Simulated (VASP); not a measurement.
# TePb (P1) in VASP: single point with PBE

Aim: the single point of TePb with PBE.

Everything below comes from runs of VASP 6.6.1. Logs are shortened: lines on timing, memory, paths and dates and some standing lists are left out, and cuts for length are marked.

## 1. The cell of the first run

The typed cell holds 2 atoms: a = 4.504 Å, b = 4.433 Å, c = 4.211 Å, α = 90.15°, β = 89.15°, γ = 121.01°.

## 2. Single point, PBE (atoms moved at random and the cell strained at random)

Input file INCAR:

```
  PREC = Accurate
  ENCUT = 520
  EDIFF = 1E-6
  ISMEAR = 0
  SIGMA = 0.05
  LREAL = F
  LASPH = T
  NELM = 60
  ALGO = Normal
  ISIF = 2
  LWAVE = F
  LCHARG = F
  GGA = PE
  NBANDS = 17
```

Input file KPOINTS:

```
regular mesh
0
Gamma
  10 10 8
```

Input file POSCAR:

```
TePb
1.0
    4.5038018960     -0.0184950319      0.0333076866
   -2.2679181155      3.8085734518     -0.0056885770
    0.0313136684      0.0119035919      4.2109872507
Pb Te
1 1
Direct
   -0.0164811895     -0.0157441687     -0.0048223969
    0.6831478561      0.3490775020      0.5048223969
```

Potentials or basis: VASP PAW PBE potentials, release 64 (Pb_d, Te).

The run is started by

```bash
$ cat potpaw_PBE.64/Pb_d/POTCAR potpaw_PBE.64/Te/POTCAR > POTCAR
$ mpirun -np 1 vasp_std > vasp.out
```

OUTCAR:

```text
PREC = Accurate
   ENCUT = 520
   EDIFF = 1E-6
   ISMEAR = 0
   LREAL = F
   LASPH = T
   NELM = 60
   ISIF = 2
   GGA = PE

 ion  position               nearest neighbor table
   1  0.984  0.984  0.995-   2 3.19   2 3.22   2 3.33   2 3.35   2 3.37   2 3.48
   2  0.683  0.349  0.505-   1 3.19   1 3.22   1 3.33   1 3.35   1 3.37   1 3.48

  LATTYP: Found a triclinic cell.
 ALAT       =     4.5039630312
 B/A-ratio  =     0.9841748848
 C/A-ratio  =     0.9349811424
 COS(alpha) =     0.0026590653
 COS(beta)  =     0.0148190347
 COS(gamma) =     0.5151544387

  Lattice vectors:

 A1 = (  -4.5038018960,   0.0184950319,  -0.0333076866)
 A2 = (  -2.2679181155,   3.8085734518,  -0.0056885770)
 A3 = (  -0.0313136684,  -0.0119035919,  -4.2109872507)

Analysis of symmetry for initial positions (statically):
=====================================================================
 Subroutine PRICEL returns:
 Original cell was already a primitive cell.

 Routine SETGRP: Setting up the symmetry group for a
 triclinic supercell.

 Subroutine GETGRP returns: Found  1 space group operations
 (whereof  1 operations were pure point group operations)
 out of a pool of  2 trial point group operations.

The static configuration has the point symmetry C_1 .

Analysis of symmetry for dynamics (positions and initial velocities):
=====================================================================
 Subroutine PRICEL returns:
 Original cell was already a primitive cell.

 Routine SETGRP: Setting up the symmetry group for a
 triclinic supercell.

 Subroutine GETGRP returns: Found  1 space group operations
 (whereof  1 operations were pure point group operations)
 out of a pool of  2 trial point group operations.

The dynamic configuration has the point symmetry C_1 .

 Subroutine INISYM returns: Found  1 space group operations
 (whereof  1 operations are pure point group operations),
 and found     1 'primitive' translations

----------------------------------------------------------------------------------------

                                     Primitive cell

  volume of cell :      72.0501

  direct lattice vectors                    reciprocal lattice vectors
     4.503801896 -0.018495032  0.033307687     0.222593952  0.132546560 -0.002029931
    -2.267918116  3.808573452 -0.005688577     0.001086450  0.263211334 -0.000752123
     0.031313668  0.011903592  4.210987251    -0.001759186 -0.000692835  0.237489043

  length of vectors
     4.503963031  4.432687297  4.211120500     0.259076782  0.263214651  0.237496569

  position of ions in fractional coordinates (direct lattice)
     0.983518811  0.984255831  0.995177603
     0.683147856  0.349077502  0.504822397

  ion indices of the primitive-cell ions
   primitive index   ion index
                 1           1
                 2           2

----------------------------------------------------------------------------------------

 KPOINTS: regular mesh

Automatic generation of k-mesh.
 Grid dimensions read from file:
 generate k-points for:   10   10    8

 Generating k-lattice:

  Cartesian coordinates                     Fractional coordinates (reciprocal lattice)
     0.022259395  0.013254656 -0.000202993     0.100000000  0.000000000  0.000000000
     0.000108645  0.026321133 -0.000075212     0.000000000  0.100000000  0.000000000
    -0.000219898 -0.000086604  0.029686130     0.000000000 -0.000000000  0.125000000

  Length of vectors
     0.025907678  0.026321465  0.029687071

  Shift w.r.t. Gamma in fractional coordinates (k-lattice)
     0.000000000  0.000000000  0.000000000

 Subroutine IBZKPT returns following result:
 ===========================================

 Found    404 irreducible k-points:

 Following reciprocal coordinates:
            Coordinates               Weight
  0.000000  0.000000  0.000000      1.000000
  0.100000 -0.000000  0.000000      2.000000
  0.200000 -0.000000  0.000000      2.000000
  0.300000 -0.000000 -0.000000      2.000000
  0.400000 -0.000000 -0.000000      2.000000
  0.500000  0.000000  0.000000      1.000000
[... 16 lines left out ...]
 -0.400000  0.200000  0.000000      2.000000
 -0.300000  0.200000 -0.000000      2.000000
 [... further k-points ...]
   k-points           NKPTS =    404   k-points in BZ     NKDIM =    404   number of bands    NBANDS=     17
   number of dos      NEDOS =    301   number of ions     NIONS =      2
   total plane-waves  NPLWV =  41472
   dimension x,y,z NGX =    36 NGY =   36 NGZ =   32
   dimension x,y,z NGXF=    72 NGYF=   72 NGZF=   64
   ions per type =               1   1
   NGX,Y,Z   is equivalent  to a cutoff of  13.29, 13.50, 12.63 a.u.
   NGXF,Y,Z  is equivalent  to a cutoff of  26.58, 27.00, 25.27 a.u.
 SYSTEM =  unknown system
   PREC   = accura    normal or accurate (medium, high low for compatibility)
   ISTART =      0    job   : 0-new  1-cont  2-samecut
   ICHARG =      2    charge: 1-file 2-atom 10-const
   ISPIN  =      1    spin polarized calculation?
   LNONCOLLINEAR =      F non collinear calculations
   LSORBIT =      F    spin-orbit coupling
   LASPH  =      T    aspherical Exc in radial PAW
   ENCUT  =  520.0 eV  38.22 Ry    6.18 a.u.   8.37  8.24  7.83*2*pi/ulx,y,z
   NELM   =     60;   NELMIN=  2; NELMDL= -5     # of ELM steps
   EDIFF  = 0.1E-05   stopping-criterion for ELM
   LREAL  =      F    real-space projection
   EDIFFG = 0.1E-04   stopping-criterion for IOM
   NSW    =      0    number of steps for IOM
   IBRION =     -1    ionic relax: 0-MD 1-quasi-New 2-CG
   NFREE  =      0    steps in history (QN), initial steepest desc. (CG)
   ISIF   =      2    stress and relaxation
   ISYM   =      2    0-nonsym 1-usesym 2-fastsym
   POTIM  = 0.5000    time-step for ionic-motion
   TEBEG  =    0.0;   TEEND  =   0.0 temperature during run
   PSTRESS=    0.0 pullay stress
   NELECT =      20.0000    total number of electrons
   NUPDOWN=      -1.0000    fix difference up-down
   EMIN   =  10.00;   EMAX   =-10.00  energy-range for DOS
   EFERMI =   0.00;   METHOD = LEGACY
   ISMEAR =     0;   SIGMA  =   0.05  broadening in eV -4-tet -1-fermi 0-gaus
   EFERMI_NEDOS =   21; number of points for ismear=-14 and -15
   IALGO  =     38    algorithm
   IMIX   =      4    mixing-type and parameters
     AMIX     =   0.40;   BMIX     =  1.00
     AMIX_MAG =   1.60;   BMIX_MAG =  1.00
  volume/ion in A,a.u.               =      36.03       243.11
  Fermi-wavevector in a.u.,A,eV,Ry     =   1.067923  2.018082 15.516892  1.140459
  Thomas-Fermi vector in A             =   2.203555
   LORBIT       =      0    0 simple, 1 ext, 2 COOP (PROOUT), +10 PAW based schemes
   GGA     = PE    functional components
   LHFCALC =     F    Hartree Fock is set to
   AEXX    =    0.0000 exact exchange contribution
   IVDW    =     0    specifies the selected vdW correction
   LEPSILON=     F    determine dielectric tensor
   LRPA    =     F    only Hartree local field effects (RPA)
 non-spin polarized calculation
 Gauss-broadening in eV      SIGMA  =   0.05
  energy-cutoff  :      520.00
  volume of cell :       72.05
 maximum number of plane-waves:      1958
 NGX is ok and might be reduce to    36

 number of electron      20.0000001 magnetization

 Free energy of the ion-electron system (eV)
  ---------------------------------------------------
  ext. energy  EPLUGINS =         0.00000000
  ---------------------------------------------------
  free energy    TOTEN  =        -7.26829080 eV

  energy without entropy =       -7.26774146  energy(sigma->0) =       -7.26801613

 E-fermi :   4.9962     XC(G=0):  -8.9899

 val. band max:        4.9934789235   @ k =   0.4000   0.4000   0.5000
 cond. band min:       5.0224461906   @ k =  -0.2000   0.1000   0.2500
 fundamental gap:      0.0289672671
 Fermi energy:         4.9961581361

 k-point     1 :       0.0000    0.0000    0.0000
  band No.  band energies     occupation
      1     -11.8681      2.00000
      2     -11.8623      2.00000
      3     -11.8301      2.00000
      4     -11.8146      2.00000
      5     -11.7981      2.00000
      6      -6.7023      2.00000
[... 9 lines left out ...]
     16      14.0227      0.00000
     17      14.6183      0.00000

 k-point     2 :       0.1000   -0.0000    0.0000
  band No.  band energies     occupation
      1     -11.8678      2.00000
      2     -11.8603      2.00000
      3     -11.8296      2.00000
      4     -11.8157      2.00000
      5     -11.7985      2.00000
      6      -6.6316      2.00000
[... 9 lines left out ...]
     16      13.8479      0.00000
     17      13.9539      0.00000

 k-point     3 :       0.2000   -0.0000    0.0000
  band No.  band energies     occupation
      1     -11.8676      2.00000
      2     -11.8546      2.00000
      3     -11.8276      2.00000
      4     -11.8187      2.00000
      5     -11.7995      2.00000
      6      -6.4290      2.00000
[... 9 lines left out ...]
     16      13.4776      0.00000
     17      13.8563      0.00000

 k-point     4 :       0.3000   -0.0000   -0.0000
  band No.  band energies     occupation
      1     -11.8685      2.00000
      2     -11.8477      2.00000
      3     -11.8245      2.00000
      4     -11.8220      2.00000
      5     -11.8006      2.00000
      6      -6.1299      2.00000
[... 9 lines left out ...]
     16      14.0079      0.00000
     17      14.4273      0.00000
[... 343 lines left out ...]
      1     -11.8632      2.00000
      2     -11.8455      2.00000
      3     -11.8252      2.00000
      4     -11.8201      2.00000
      5     -11.8042      2.00000
      6      -5.6751      2.00000
[... 9 lines left out ...]
     16      12.7848      0.00000
     17      14.5813      0.00000

 k-point    23 :      -0.4000    0.2000    0.0000
  band No.  band energies     occupation
      1     -11.8641      2.00000
      2     -11.8492      2.00000
      3     -11.8237      2.00000
      4     -11.8217      2.00000
      5     -11.8027      2.00000
      6      -5.9679      2.00000
[... 9 lines left out ...]
     16      13.2521      0.00000
     17      14.7752      0.00000

 k-point    24 :      -0.3000    0.2000   -0.0000
  band No.  band energies     occupation
      1     -11.8655      2.00000
      2     -11.8543      2.00000
      3     -11.8240      2.00000
      4     -11.8199      2.00000
      5     -11.8014      2.00000
      6      -6.2409      2.00000
[... 9 lines left out ...]
     16      13.8786      0.00000
     17      14.1068      0.00000

 [... further k-points ...]

------------------------ aborting loop because EDIFF is reached ----------------------------------------

  FORCE on cell =-STRESS in cart. coord.  units (eV):
  Direction    XX          YY          ZZ          XY          YZ          ZX
  --------------------------------------------------------------------------------------
  -------------------------------------------------------------------------------------
  Total       -0.0595691      0.2655519     -0.0252500     -0.0318186      0.0372359     -0.0208643
  in kB       -1.3246378      5.9050735     -0.5614830     -0.7075497      0.8280149     -0.4639583
  external PRESSURE =       1.3396509 kB  Pullay stress =       0.0000000 kB

 VOLUME and BASIS-vectors are now :
 -----------------------------------------------------------------------------
  energy-cutoff  :      520.00
  volume of cell :       72.05
      direct lattice vectors                 reciprocal lattice vectors
     4.503801896 -0.018495032  0.033307687     0.222593952  0.132546560 -0.002029931
    -2.267918116  3.808573452 -0.005688577     0.001086450  0.263211334 -0.000752123
     0.031313668  0.011903592  4.210987251    -0.001759186 -0.000692835  0.237489043

 POSITION                                       TOTAL-FORCE (eV/Angst)
 -----------------------------------------------------------------------------------
      2.22852      3.74227      4.21784         0.122245      0.237519     -0.049771
      2.30089      1.32286      2.14657        -0.122245     -0.237519      0.049771
 -----------------------------------------------------------------------------------
    total drift:                               -0.000378     -0.000091     -0.000018

  FREE ENERGIE OF THE ION-ELECTRON SYSTEM (eV)
  ---------------------------------------------------
  free  energy   TOTEN  =        -7.2682908031 eV

  energy  without entropy=       -7.2677414634  energy(sigma->0) =       -7.26801613
```

Wall time 3.3 min (1 thread of Intel Xeon 6975P-C (Granite Rapids), shared host); peak memory 0.59 GiB.

Results:

```yaml
Free_energy: -7.2683 eV
Pressure: 0.1 GPa
Largest_force: 0.272 eV/Å
Band_gap_on_the_k_mesh: zero (bands 10 and 11 overlap by 0.54 eV)
```

Forces in eV/Å, atoms in the order of the input:
```
Pb   0.122  0.238 -0.050
Te  -0.122 -0.238  0.050
```

Stress tensor (GPa, compression positive):
```
-0.13 -0.07 -0.05
-0.07  0.59  0.08
-0.05  0.08 -0.06
```

Caveat: the cell differs from its parent crystal (atoms moved at random and the cell strained at random); semilocal functionals underestimate gaps, and a narrow one can read as zero; spin-orbit coupling is left out, which moves the levels of the heavy elements.

The gap in the log of VASP goes by the Fermi energy; the results here count the filled bands.